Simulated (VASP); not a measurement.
# ZnClF in VASP: further runs, part 2 of 2

VASP 6.6.1. The steps go on from the part before.

**3. Single point, PBEsol**

This run uses another cell than the first one, of 91.16 Å³/atom, 1.031 times its volume.

INCAR

```
SYSTEM = ZnClF
PREC = Accurate
ENCUT = 520
EDIFF = 1E-6
ISMEAR = -1
SIGMA = 0.02
LREAL = .FALSE.
LASPH = .TRUE.
NELM = 100
ALGO = Normal
ISIF = 2
LWAVE = .FALSE.
LCHARG = .TRUE.
LDIPOL = .TRUE.
IDIPOL = 3
DIPOL = 0.5 0.5 0.317
GGA = PS
LELF = .TRUE.
LVHAR = .TRUE.
LVACPOTAV = .TRUE.
NBANDS = 20
```

KPOINTS

```
regular mesh
0
G
  12 12 1
  0 0 0
```

POSCAR

```
ZnClF
1.0
    3.3374571829      0.0000000000      0.0000000000
   -1.6687285915      2.8903227045      0.0000000000
    0.0000000000      0.0000000000     28.3494234352
Zn F Cl
1 1 1
Direct
    0.0000000000      0.0000000000      0.3233334352
    0.3333333333      0.6666666667      0.3553881840
    0.6666666667      0.3333333333      0.2736787025
```

Potentials or basis: VASP PAW PBE potentials, release 64 (Zn, F, Cl).

The run is started by

```sh
> cat potpaw_PBE.64/Zn/POTCAR potpaw_PBE.64/F/POTCAR potpaw_PBE.64/Cl/POTCAR > POTCAR
> mpirun -np 1 vasp_std > vasp.out
```

OUTCAR:

```text
SYSTEM = ZnClF
   PREC = Accurate
   ENCUT = 520
   EDIFF = 1E-6
   ISMEAR = -1
   LREAL = .FALSE.
   LASPH = .TRUE.
   NELM = 100
   ISIF = 2
   GGA = PS

 ion  position               nearest neighbor table
   1  0.000  0.000  0.323-   2 2.13   2 2.13   2 2.13   3 2.39   3 2.39   3 2.39
   2  0.333  0.667  0.355-   1 2.13   1 2.13   1 2.13
   3  0.667  0.333  0.274-   1 2.39   1 2.39   1 2.39

  LATTYP: Found a hexagonal cell.
 ALAT       =     3.3374571829
 C/A-ratio  =     8.4943182434

  Lattice vectors:

 A1 = (   3.3374571829,   0.0000000000,   0.0000000000)
 A2 = (  -1.6687285915,   2.8903227045,   0.0000000000)
 A3 = (   0.0000000000,   0.0000000000,  28.3494234352)

Analysis of symmetry for initial positions (statically):
=====================================================================
 Subroutine PRICEL returns:
 Original cell was already a primitive cell.

 Routine SETGRP: Setting up the symmetry group for a
 hexagonal supercell.

 Subroutine GETGRP returns: Found  6 space group operations
 (whereof  6 operations were pure point group operations)
 out of a pool of 24 trial point group operations.

The static configuration has the point symmetry C_3v.

Analysis of symmetry for dynamics (positions and initial velocities):
=====================================================================
 Subroutine PRICEL returns:
 Original cell was already a primitive cell.

 Routine SETGRP: Setting up the symmetry group for a
 hexagonal supercell.

 Subroutine GETGRP returns: Found  6 space group operations
 (whereof  6 operations were pure point group operations)
 out of a pool of 24 trial point group operations.

The dynamic configuration has the point symmetry C_3v.

 Subroutine INISYM returns: Found  6 space group operations
 (whereof  6 operations are pure point group operations),
 and found     1 'primitive' translations

----------------------------------------------------------------------------------------

                                     Primitive cell
[... 110 lines left out ...]
  Thomas-Fermi vector in A             =   1.843186
   LORBIT       =      0    0 simple, 1 ext, 2 COOP (PROOUT), +10 PAW based schemes
   GGA     = PS    functional components
   LHFCALC =     F    Hartree Fock is set to
   AEXX    =    0.0000 exact exchange contribution
   IVDW    =     0    specifies the selected vdW correction
   LEPSILON=     F    determine dielectric tensor
   LRPA    =     F    only Hartree local field effects (RPA)
 non-spin polarized calculation
  energy-cutoff  :      520.00
  volume of cell :      273.47
 maximum number of plane-waves:      7389
 NGX is ok and might be reduce to    28
   NGX = 13   NGY = 13   NGZ =105

 dipolmoment           0.000000      0.000000      0.000002 electrons x Angstroem

 number of electron      26.0000007 magnetization

 dipolmoment           0.000000      0.000000     -0.001753 electrons x Angstroem

 Free energy of the ion-electron system (eV)
  ---------------------------------------------------
  ext. energy  EPLUGINS =         0.00000000
  ---------------------------------------------------
  free energy    TOTEN  =       -10.29388290 eV

  energy without entropy =      -10.29388290  energy(sigma->0) =      -10.29388290

 E-fermi :  -5.5763     XC(G=0):  -2.0452

 val. band max:       -6.0192756127   @ k =   0.0000   0.0000   0.0000
 cond. band min:      -2.5390772755   @ k =   0.0000   0.0000   0.0000
 fundamental gap:      3.4801983372
 Fermi energy:        -5.5763476432

 k-point     1 :       0.0000    0.0000    0.0000
  band No.  band energies     occupation
      1     -27.7972      2.00000
      2     -20.4732      2.00000
      3     -11.5535      2.00000
      4     -11.5535      2.00000
      5     -11.4634      2.00000
      6     -10.6271      2.00000
[... 426 lines left out ...]
     19       5.7768      0.00000
     20       6.3652      0.00000

------------------------ aborting loop because EDIFF is reached ----------------------------------------

  FORCE on cell =-STRESS in cart. coord.  units (eV):
  Direction    XX          YY          ZZ          XY          YZ          ZX
  --------------------------------------------------------------------------------------
  -------------------------------------------------------------------------------------
  Total        0.0758028      0.0758028      0.0123923     -0.0000000      0.0000000     -0.0000000
  in kB        0.4441087      0.4441087      0.0726035     -0.0000000      0.0000000     -0.0000000
  external PRESSURE =       0.3202737 kB  Pullay stress =       0.0000000 kB

 VOLUME and BASIS-vectors are now :
 -----------------------------------------------------------------------------
  energy-cutoff  :      520.00
  volume of cell :      273.47
      direct lattice vectors                 reciprocal lattice vectors
     3.337457183  0.000000000  0.000000000     0.299629312  0.172991064  0.000000000
    -1.668728592  2.890322704  0.000000000     0.000000000  0.345982128  0.000000000
     0.000000000  0.000000000 28.349423435     0.000000000  0.000000000  0.035274086

 POSITION                                       TOTAL-FORCE (eV/Angst)
 -----------------------------------------------------------------------------------
      0.00000      0.00000      9.16632        -0.000000      0.000000     -0.010101
     -0.00000      1.92688     10.07505        -0.000000      0.000000      0.039178
      1.66873      0.96344      7.75863         0.000000     -0.000000     -0.029077
 -----------------------------------------------------------------------------------
    total drift:                               -0.000000      0.000000     -0.000506

  FREE ENERGIE OF THE ION-ELECTRON SYSTEM (eV)
  ---------------------------------------------------
  free  energy   TOTEN  =       -10.2938829006 eV

  energy  without entropy=      -10.2938829006  energy(sigma->0) =      -10.29388290

 vacuum level on the upper side and lower side of the slab         1.356         1.388
```

OSZICAR:

```text
N       E                     dE             d eps       ncg     rms          rms(c)
DAV:   1     0.216326719554E+03    0.21633E+03   -0.10118E+04   760   0.101E+03
DAV:   2     0.188621448110E+02   -0.19746E+03   -0.18993E+03  1104   0.233E+02
DAV:   3    -0.105120307169E+02   -0.29374E+02   -0.29284E+02   900   0.103E+02
[... 12 lines left out ...]
DAV:  16    -0.102938608747E+02   -0.32590E-04   -0.42857E-06   924   0.140E-02    0.390E-03
DAV:  17    -0.102938699217E+02   -0.90470E-05   -0.12652E-06   844   0.188E-02    0.281E-03
DAV:  18    -0.102938787177E+02   -0.87959E-05   -0.11976E-06   768   0.186E-02    0.117E-03
DAV:  19    -0.102938822225E+02   -0.35048E-05   -0.59290E-07   784   0.812E-03    0.152E-03
DAV:  20    -0.102938829006E+02   -0.67815E-06   -0.98657E-08   788   0.306E-03
   1 F= -.10293883E+02 E0= -.10293883E+02  d E =-.402512E-11
```

stdout:

```text
POSCAR found type information on POSCAR ZnF Cl
 POSCAR found :  3 types and       3 ions
 scaLAPACK will be used
 -----------------------------------------------------------------------------
|                                                                             |
[... 23 lines left out ...]
|     field-free region was found. Please increase the size of  your cell     |
|     in the dimension of the dipole correction to obtain accurate            |
|     workfunction values.                                                    |
|                                                                             |
 -----------------------------------------------------------------------------
```

Wall time 3.4 min (1 thread of Intel Xeon Platinum 8259CL at 2.50GHz (Skylake/Cascade Lake), shared host); peak memory 0.45 GiB.

Results:

```
Free energy            : -10.2939 eV
Largest force          : 0.039 eV/Å
Band gap on the k mesh : 3.48 eV, direct
```

Forces on the atoms (eV/Å):
```
Zn   0.000  0.000 -0.010
F    0.000  0.000  0.039
Cl   0.000  0.000 -0.029
```

Caveat: the PAW data sets were made with another functional, which shifts forces and pressure a little.

**4. Single point, PBE**

This run uses another cell than the first one, of 91.99 Å³/atom, 1.040 times its volume.

INCAR

```
ALGO = Normal
DIPOL = 0.5 0.5 0.317
EDIFF = 1E-6
ENCUT = 520
GGA = PE
IDIPOL = 3
ISIF = 2
ISMEAR = -1
LASPH = T
LCHARG = F
LDIPOL = T
LREAL = F
LWAVE = F
NBANDS = 20
NELM = 60
PREC = Accurate
SIGMA = 0.02
```

KPOINTS

```
k-points
0
Gamma
  12 12 1
```

POSCAR

```
ZnClF
1.0
    3.3527207072      0.0000000000      0.0000000000
   -1.6763603536      2.9035413042      0.0000000000
    0.0000000000      0.0000000000     28.3494234352
Zn F Cl
1 1 1
Direct
    0.0000000000      0.0000000000      0.3235355701
    0.3333333333      0.6666666667      0.3551859810
    0.6666666667      0.3333333333      0.2736787706
```

The run is started by

```sh
> cat potpaw_PBE.64/Zn/POTCAR potpaw_PBE.64/F/POTCAR potpaw_PBE.64/Cl/POTCAR > POTCAR
> mpirun -np 1 vasp_std > vasp.out
```

Run time: 3.3 min. Hardware: 1 thread of Intel Xeon Platinum 8259CL at 2.50GHz (Skylake/Cascade Lake), shared host; peak memory 0.44 GiB.

It converged, with:

| Item | Value |
| --- | --- |
| Free energy | -9.5050 eV |
| Largest force | 0.316 eV/Å |
| Band gap on the k mesh | 3.49 eV, direct |

Forces on the atoms (eV/Å):
```
Zn   0.000  0.000 -0.030
F    0.000  0.000  0.316
Cl   0.000  0.000 -0.286
```

Levels at points of the mesh, in eV from the valence-band top:
```csv
k point,band 11,band 12,band 13,band 14,band 15,band 16
"(0.00, 0.00, 0.00)",-1.92,0.00,0.00,3.49,6.69,7.24
"(0.50, 0.00, 0.00)",-2.47,-1.00,-0.49,5.26,7.77,9.20
```

**5. Single point, LDA**

This run uses another cell than the first one, of 91.99 Å³/atom, 1.040 times its volume.

INCAR

```
SYSTEM = ZnClF
ALGO = Normal
DIPOL = 0.5 0.5 0.317
EDIFF = 1E-7
ENCUT = 520
IDIPOL = 3
ISIF = 2
ISMEAR = 0
LASPH = .TRUE.
LCHARG = .FALSE.
LDIPOL = .TRUE.
LREAL = .FALSE.
LWAVE = .FALSE.
NBANDS = 20
NELM = 60
PREC = Accurate
SIGMA = 0.01
```

KPOINTS

```
k-points
0
G
  12 12 1
  0 0 0
```

POSCAR is that of step 4.

Potentials or basis: VASP PAW LDA potentials, release 64 (Zn, F, Cl).

The run is started by

```sh
> cat potpaw_LDA.64/Zn/POTCAR potpaw_LDA.64/F/POTCAR potpaw_LDA.64/Cl/POTCAR > POTCAR
> mpirun -np 1 vasp_std > vasp.out
```

Wall time 3.4 min (1 thread of Intel Xeon Platinum 8259CL at 2.50GHz (Skylake/Cascade Lake), shared host); peak memory 0.38 GiB.

The run converged. Its results:

```yaml
Free_energy: -11.1653 eV
Largest_force: 0.359 eV/Å
Band_gap_on_the_k_mesh: 3.28 eV, direct
```

Forces in eV/Å, atoms in the order of the input:
```
Zn   0.000  0.000 -0.115
F    0.000  0.000 -0.245
Cl   0.000  0.000  0.359
```

Levels at points of the mesh, in eV from the valence-band top:
```
           k point  band 11  band 12  band 13  band 14  band 15  band 16
(0.00, 0.00, 0.00)    -1.96     0.00     0.00     3.28     6.61     7.49
(0.50, 0.00, 0.00)    -2.54    -1.03    -0.51     5.02     7.51     8.99
```

**6. Summary**

| level | potentials or basis | cell | smearing | gap on the mesh (eV) | largest force (eV/Å) |
| --- | --- | --- | --- | --- | --- |
| LDA | VASP PAW LDA potentials, release 64 (Zn, F, Cl) | a = 3.287, b = 3.287, c = 28.349 Å, angles 90.0, 90.0, 120.0°, 3 atoms | fermi-dirac 0.02 eV | 3.33 | 0.04 |
| PBEsol | VASP PAW PBE potentials, release 64 (Zn, F, Cl) | a = 3.337, b = 3.337, c = 28.349 Å, angles 90.0, 90.0, 120.0°, 3 atoms | fermi-dirac 0.02 eV | 3.48 | 0.04 |
| PBE | VASP PAW PBE potentials, release 64 (Zn, F, Cl) | a = 3.353, b = 3.353, c = 28.349 Å, angles 90.0, 90.0, 120.0°, 3 atoms | fermi-dirac 0.02 eV | 3.49 | 0.32 |
| LDA | VASP PAW LDA potentials, release 64 (Zn, F, Cl) | a = 3.353, b = 3.353, c = 28.349 Å, angles 90.0, 90.0, 120.0°, 3 atoms | gaussian 0.01 eV | 3.28 | 0.36 |

Alike in all rows: task single point; no spin polarisation; k mesh 12 × 12 × 1; cutoff (eV) 520.

Caveats: the PAW data sets were made with another functional, which shifts forces and pressure a little (some runs).

Total energies depend on the potentials used, so only differences within one code and one set of settings carry meaning.
